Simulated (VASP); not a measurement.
# Co (Fm-3m) in VASP: a series of runs

Runs on Co. Level: PBE+U. Tasks: single point.

Everything below comes from runs of VASP 6.6.1. Logs are shortened: lines on timing, memory, paths and dates and some standing lists are left out, and cuts for length are marked.

## Step 1: The cell of the first run

The structure is cubic, space group Fm-3m (No. 225). The conventional cell has a = 3.589 Å, b = 3.589 Å, c = 3.589 Å, α = 90.00°, β = 90.00°, γ = 90.00°. Within 3.3 Å of Co (site symmetry m-3m) lie 12 Co at 2.54 Å.

This isn't the form of Co at room conditions, which is hcp.

## Step 2: Single point, PBE+U, collinear spin

INCAR

```
PREC = Accurate
ENCUT = 690
EDIFF = 1E-6
ISMEAR = -1
SIGMA = 0.05
LREAL = False
LASPH = True
NELM = 200
ALGO = Normal
ISIF = 2
LWAVE = False
LCHARG = False
ISPIN = 2
MAGMOM = 0 3
LORBIT = 11
LMAXMIX = 4
LDAU = True
LDAUTYPE = 2
LDAUL = 2
LDAUU = 2.7
LDAUJ = 0
LDAUPRINT = 1
GGA = PE
NBANDS = 28
GGA_COMPAT = False
```

KPOINTS

```
Automatic mesh
0
Gamma
  6 12 12
```

POSCAR

```
Co
1.0
    0.0000000000      3.5890000000      3.5890000000
    1.7945000000      0.0000000000      1.7945000000
    1.7945000000      1.7945000000      0.0000000000
Co
2
Direct
    0.0000000000      0.0000000000      0.0000000000
    0.5000000000      0.0000000000      0.0000000000
```

Potentials or basis: VASP PAW PBE potentials, release 64 (Co_sv).

Run with:

```
$ cat potpaw_PBE.64/Co_sv/POTCAR > POTCAR
$ mpirun -np 1 vasp_std > vasp.out
```

OUTCAR:

```text
PREC = Accurate
   ENCUT = 690
   EDIFF = 1E-6
   ISMEAR = -1
   LREAL = False
   LASPH = True
   NELM = 200
   ISIF = 2
   ISPIN = 2
   LORBIT = 11
   GGA = PE

 ion  position               nearest neighbor table
   1  0.000  0.000  0.000-   2 2.54   2 2.54   2 2.54   2 2.54   2 2.54   2 2.54
   2  0.500  0.000  0.000-   1 2.54   1 2.54   1 2.54   1 2.54   1 2.54   1 2.54

  LATTYP: Found a trigonal (rhomboedric) cell.
 ALAT       =     4.3956093434
 COS(alpha) =     0.8333333333

  Lattice vectors:

 A1 = (   1.7945000000,  -1.7945000000,  -3.5890000000)
 A2 = (   3.5890000000,  -1.7945000000,  -1.7945000000)
 A3 = (   1.7945000000,  -3.5890000000,  -1.7945000000)

Analysis of symmetry for initial positions (statically):
=====================================================================
 Subroutine PRICEL returns following result:

  LATTYP: Found a face centered cubic cell.
 ALAT       =     3.5890000000

  Lattice vectors:

 A1 = (   0.0000000000,   1.7945000000,   1.7945000000)
 A2 = (   1.7945000000,   0.0000000000,   1.7945000000)
 A3 = (   1.7945000000,   1.7945000000,   0.0000000000)

   2 primitive cells build up your supercell.

 Routine SETGRP: Setting up the symmetry group for a
 trigonal (rhombohedral) supercell.

 Subroutine GETGRP returns: Found 12 space group operations
 (whereof 12 operations were pure point group operations)
 out of a pool of 12 trial point group operations.

The static configuration has the point symmetry D_3d.

Analysis of symmetry for dynamics (positions and initial velocities):
=====================================================================
 Subroutine PRICEL returns following result:

  LATTYP: Found a face centered cubic cell.
 ALAT       =     3.5890000000

  Lattice vectors:

 A1 = (   0.0000000000,   1.7945000000,   1.7945000000)
 A2 = (   1.7945000000,   0.0000000000,   1.7945000000)
 A3 = (   1.7945000000,   1.7945000000,   0.0000000000)

   2 primitive cells build up your supercell.

 Routine SETGRP: Setting up the symmetry group for a
 trigonal (rhombohedral) supercell.

 Subroutine GETGRP returns: Found 12 space group operations
 (whereof 12 operations were pure point group operations)
 out of a pool of 12 trial point group operations.

The dynamic configuration has the point symmetry D_3d.

Analysis of structural, dynamic, and magnetic symmetry:
=====================================================================
 Subroutine PRICEL returns:
 Original cell was already a primitive cell.

 Routine SETGRP: Setting up the symmetry group for a
 trigonal (rhombohedral) supercell.

 Subroutine GETGRP returns: Found 12 space group operations
 (whereof 12 operations were pure point group operations)
 out of a pool of 12 trial point group operations.

The overall configuration has the point symmetry D_3d.

 Subroutine INISYM returns: Found 12 space group operations
 (whereof 12 operations are pure point group operations),
 and found     1 'primitive' translations

----------------------------------------------------------------------------------------

[... 152 lines left out ...]

atom =   1  type =  1  l = 2

 onsite density matrix

spin component  1

  0.8614  0.0000  0.0000 -0.0000 -0.0000
  0.0000  0.8614  0.0000  0.0000 -0.0000
  0.0000  0.0000  0.8860 -0.0000 -0.0000
 -0.0000  0.0000 -0.0000  0.8614 -0.0000
 -0.0000 -0.0000 -0.0000 -0.0000  0.8860

spin component  2

  0.6433 -0.0000 -0.0000  0.0000  0.0000
 -0.0000  0.6433 -0.0000 -0.0000  0.0000
 -0.0000 -0.0000  0.2306  0.0000  0.0000
  0.0000 -0.0000  0.0000  0.6433  0.0000
  0.0000  0.0000  0.0000  0.0000  0.2306

 occupancies and eigenvectors

  o =  0.2306  v =  0.0000  0.0000  0.0000  0.0000  0.0000 -0.0000 -0.0001 -0.5658 -0.0000  0.8245      0.0000  0.0000  0.0000  0.0000  0.0000  0.0000  0.0000  0.0000  0.0000  0.0000
  o =  0.2306  v =  0.0000  0.0000  0.0000  0.0000  0.0000  0.0001 -0.0000  0.8245 -0.0001  0.5658      0.0000  0.0000  0.0000  0.0000  0.0000  0.0000  0.0000  0.0000  0.0000  0.0000
  o =  0.6432  v =  0.0000  0.0000  0.0000  0.0000  0.0000 -0.0049 -0.7095  0.0000 -0.7047 -0.0001      0.0000  0.0000  0.0000  0.0000  0.0000  0.0000  0.0000  0.0000  0.0000  0.0000
  o =  0.6432  v =  0.0000  0.0000  0.0000  0.0000  0.0000  0.8165  0.4040 -0.0001 -0.4125 -0.0000      0.0000  0.0000  0.0000  0.0000  0.0000  0.0000  0.0000  0.0000  0.0000  0.0000
  o =  0.6434  v =  0.0000  0.0000  0.0000  0.0000  0.0000 -0.5774  0.5774  0.0000 -0.5774 -0.0000      0.0000  0.0000  0.0000  0.0000  0.0000  0.0000  0.0000  0.0000  0.0000  0.0000
  o =  0.8614  v = -0.5774  0.5774  0.0000 -0.5774  0.0000  0.0000  0.0000  0.0000  0.0000  0.0000      0.0000  0.0000  0.0000  0.0000  0.0000  0.0000  0.0000  0.0000  0.0000  0.0000
  o =  0.8614  v =  0.7744  0.6113 -0.0002 -0.1631  0.0001  0.0000  0.0000  0.0000  0.0000  0.0000      0.0000  0.0000  0.0000  0.0000  0.0000  0.0000  0.0000  0.0000  0.0000  0.0000
  o =  0.8614  v =  0.2588 -0.5412 -0.0001 -0.8001 -0.0002  0.0000  0.0000  0.0000  0.0000  0.0000      0.0000  0.0000  0.0000  0.0000  0.0000  0.0000  0.0000  0.0000  0.0000  0.0000
  o =  0.8860  v = -0.0002 -0.0001 -1.0000  0.0001  0.0000  0.0000  0.0000  0.0000  0.0000  0.0000      0.0000  0.0000  0.0000  0.0000  0.0000  0.0000  0.0000  0.0000  0.0000  0.0000
  o =  0.8860  v =  0.0000 -0.0002  0.0000 -0.0002  1.0000  0.0000  0.0000  0.0000  0.0000  0.0000      0.0000  0.0000  0.0000  0.0000  0.0000  0.0000  0.0000  0.0000  0.0000  0.0000

atom =   2  type =  1  l = 2

 onsite density matrix

spin component  1

  0.8614  0.0000  0.0000 -0.0000 -0.0000
  0.0000  0.8614  0.0000  0.0000 -0.0000
  0.0000  0.0000  0.8860 -0.0000  0.0000
 -0.0000  0.0000 -0.0000  0.8614 -0.0000
 -0.0000 -0.0000  0.0000 -0.0000  0.8860

spin component  2

  0.6433  0.0001  0.0000 -0.0001  0.0000
  0.0001  0.6433  0.0000  0.0001 -0.0000
  0.0000  0.0000  0.2306 -0.0000  0.0000
 -0.0001  0.0001 -0.0000  0.6433 -0.0000
  0.0000 -0.0000  0.0000 -0.0000  0.2306

 occupancies and eigenvectors

  o =  0.2306  v =  0.0000  0.0000  0.0000  0.0000  0.0000  0.0000  0.0001 -0.0500  0.0001  0.9987      0.0000  0.0000  0.0000  0.0000  0.0000  0.0000  0.0000  0.0000  0.0000  0.0000
  o =  0.2306  v =  0.0000  0.0000  0.0000  0.0000  0.0000  0.0001  0.0000 -0.9987 -0.0000 -0.0500      0.0000  0.0000  0.0000  0.0000  0.0000  0.0000  0.0000  0.0000  0.0000  0.0000
  o =  0.6432  v =  0.0000  0.0000  0.0000  0.0000  0.0000  0.5774 -0.5774 -0.0000  0.5774  0.0000      0.0000  0.0000  0.0000  0.0000  0.0000  0.0000  0.0000  0.0000  0.0000  0.0000
  o =  0.6434  v =  0.0000  0.0000  0.0000  0.0000  0.0000  0.7675  0.6249  0.0001 -0.1426 -0.0000      0.0000  0.0000  0.0000  0.0000  0.0000  0.0000  0.0000  0.0000  0.0000  0.0000
  o =  0.6434  v =  0.0000  0.0000  0.0000  0.0000  0.0000  0.2785 -0.5255  0.0000 -0.8039  0.0001      0.0000  0.0000  0.0000  0.0000  0.0000  0.0000  0.0000  0.0000  0.0000  0.0000
  o =  0.8614  v =  0.5774 -0.5774  0.0000  0.5774 -0.0000  0.0000  0.0000  0.0000  0.0000  0.0000      0.0000  0.0000  0.0000  0.0000  0.0000  0.0000  0.0000  0.0000  0.0000  0.0000
  o =  0.8614  v = -0.7647 -0.6302  0.0002  0.1345 -0.0001  0.0000  0.0000  0.0000  0.0000  0.0000      0.0000  0.0000  0.0000  0.0000  0.0000  0.0000  0.0000  0.0000  0.0000  0.0000
  o =  0.8614  v = -0.2862  0.5191  0.0001  0.8053  0.0002  0.0000  0.0000  0.0000  0.0000  0.0000      0.0000  0.0000  0.0000  0.0000  0.0000  0.0000  0.0000  0.0000  0.0000  0.0000
  o =  0.8860  v =  0.0000 -0.0001  0.0000 -0.0001  1.0000  0.0000  0.0000  0.0000  0.0000  0.0000      0.0000  0.0000  0.0000  0.0000  0.0000  0.0000  0.0000  0.0000  0.0000  0.0000
  o =  0.8860  v =  0.0001  0.0001  1.0000 -0.0001 -0.0000  0.0000  0.0000  0.0000  0.0000  0.0000      0.0000  0.0000  0.0000  0.0000  0.0000  0.0000  0.0000  0.0000  0.0000  0.0000

 number of electron      33.9999966 magnetization       3.6367791

 Free energy of the ion-electron system (eV)
  ---------------------------------------------------
  ext. energy  EPLUGINS =         0.00000000
  ---------------------------------------------------
  free energy    TOTEN  =        -9.46449840 eV

  energy without entropy =       -9.45420129  energy(sigma->0) =       -9.45934985

 E-fermi :  11.3697     XC(G=0): -13.4720

 val. band max:       11.3645978109   @ k =   0.0000  -0.4167   0.2500
 cond. band min:      11.3998377090   @ k =   0.3333   0.1667   0.0000
 fundamental gap:      0.0352398982
 Fermi energy:        11.3697151193

 spin component 1

 k-point     1 :       0.0000    0.0000    0.0000
  band No.  band energies     occupation
      1     -84.8660      1.00000
      2     -84.8250      1.00000
      3     -48.2300      1.00000
      4     -48.0118      1.00000
      5     -48.0118      1.00000
      6     -47.9762      1.00000
[... 1481 lines left out ...]
     27      32.9498      0.00000
     28      36.0714      0.00000

 [... further k-points ...]

------------------------ aborting loop because EDIFF is reached ----------------------------------------

  FORCE on cell =-STRESS in cart. coord.  units (eV):
  Direction    XX          YY          ZZ          XY          YZ          ZX
  --------------------------------------------------------------------------------------
  -------------------------------------------------------------------------------------
  Total       -0.6116410     -0.6116410     -0.6116410      0.0000732     -0.0000732      0.0000732
  in kB      -42.3952134    -42.3952134    -42.3952134      0.0050731     -0.0050731      0.0050731
  external PRESSURE =     -42.3952134 kB  Pullay stress =       0.0000000 kB

 VOLUME and BASIS-vectors are now :
 -----------------------------------------------------------------------------
  energy-cutoff  :      690.00
  volume of cell :       23.11
      direct lattice vectors                 reciprocal lattice vectors
     0.000000000  3.589000000  3.589000000    -0.139314572  0.139314572  0.139314572
     1.794500000  0.000000000  1.794500000     0.278629145 -0.278629145  0.278629145
     1.794500000  1.794500000  0.000000000     0.278629145  0.278629145 -0.278629145

 POSITION                                       TOTAL-FORCE (eV/Angst)
 -----------------------------------------------------------------------------------
      0.00000      0.00000      0.00000        -0.000000      0.000000      0.000000
      0.00000      1.79450      1.79450         0.000000     -0.000000     -0.000000
 -----------------------------------------------------------------------------------
    total drift:                                0.000000      0.000000      0.000000

  FREE ENERGIE OF THE ION-ELECTRON SYSTEM (eV)
  ---------------------------------------------------
  free  energy   TOTEN  =        -9.4644984044 eV

  energy  without entropy=       -9.4542012937  energy(sigma->0) =       -9.45934985

 total charge

# of ion       s       p       d       tot
------------------------------------------
    1        2.233   6.104   6.718  15.056
    2        2.233   6.104   6.718  15.056
--------------------------------------------------
tot          4.466  12.209  13.437  30.111

 magnetization (x)

# of ion       s       p       d       tot
------------------------------------------
    1       -0.002  -0.017   1.963   1.943
    2       -0.002  -0.017   1.963   1.943
--------------------------------------------------
tot         -0.005  -0.035   3.926   3.886
```

Run time: 13 min. Hardware: 1 thread of AMD EPYC 7R43 (Zen 3), shared host; peak memory 0.24 GiB.

Results:

```
Free energy                                           : -9.4645 eV
Pressure                                              : -4.2 GPa
Net moment                                            : 3.64 μB per cell
Site moments                                          : Co +1.94 μB
Valence electrons inside the program's atomic spheres : Co 15.06
```

Levels at points of the mesh, in eV from the Fermi level:
Spin up:
| k point | band 15 | band 16 | band 17 | band 18 | band 19 | band 20 | band 21 | band 22 | band 23 | band 24 |
| --- | --- | --- | --- | --- | --- | --- | --- | --- | --- | --- |
| (0.00, 0.00, 0.00) | -3.48 | -3.06 | -3.06 | -1.91 | -1.91 | -0.49 | 5.12 | 20.82 | 22.23 | 23.42 |
| (0.50, 0.00, 0.00) | -3.56 | -3.56 | -2.66 | -2.66 | -2.66 | -2.66 | 13.56 | 13.56 | 22.34 | 22.34 |
| (0.00, 0.50, 0.00) | -1.91 | -1.91 | -1.50 | -1.50 | -0.49 | 2.17 | 5.12 | 8.31 | 13.98 | 13.98 |
| (0.50, 0.50, 0.00) | -3.13 | -3.13 | -1.79 | -1.79 | 1.60 | 1.60 | 7.86 | 7.86 | 13.59 | 13.59 |
Spin down:
| k point | band 11 | band 12 | band 13 | band 14 | band 15 | band 16 | band 17 | band 18 | band 19 | band 20 |
| --- | --- | --- | --- | --- | --- | --- | --- | --- | --- | --- |
| (0.00, 0.00, 0.00) | -1.46 | -1.46 | -1.46 | -0.90 | -0.89 | -0.67 | 1.42 | 1.42 | 1.56 | 1.56 |
| (0.50, 0.00, 0.00) | -1.98 | -1.98 | -1.03 | -1.03 | -1.03 | -1.03 | 1.28 | 1.28 | 1.28 | 1.28 |
| (0.00, 0.50, 0.00) | -3.24 | -0.90 | -0.89 | -0.67 | 0.80 | 0.80 | 1.56 | 1.56 | 2.08 | 2.28 |
| (0.50, 0.50, 0.00) | -2.49 | -2.49 | -1.29 | -1.29 | -0.02 | -0.01 | 1.75 | 1.75 | 3.15 | 3.15 |

Eigenvalues of the final occupation matrices:
```tsv
site	spin	trace	eigenvalues
site 1 d	1	4.36	0.86 0.86 0.86 0.89 0.89
site 1 d	2	2.39	0.23 0.23 0.64 0.64 0.64
site 2 d	1	4.36	0.86 0.86 0.86 0.89 0.89
site 2 d	2	2.39	0.23 0.23 0.64 0.64 0.64
```

Caveat: the cell stands under tension; the U is typed as a test and isn't derived for this compound.

[end of part 1 of 3]
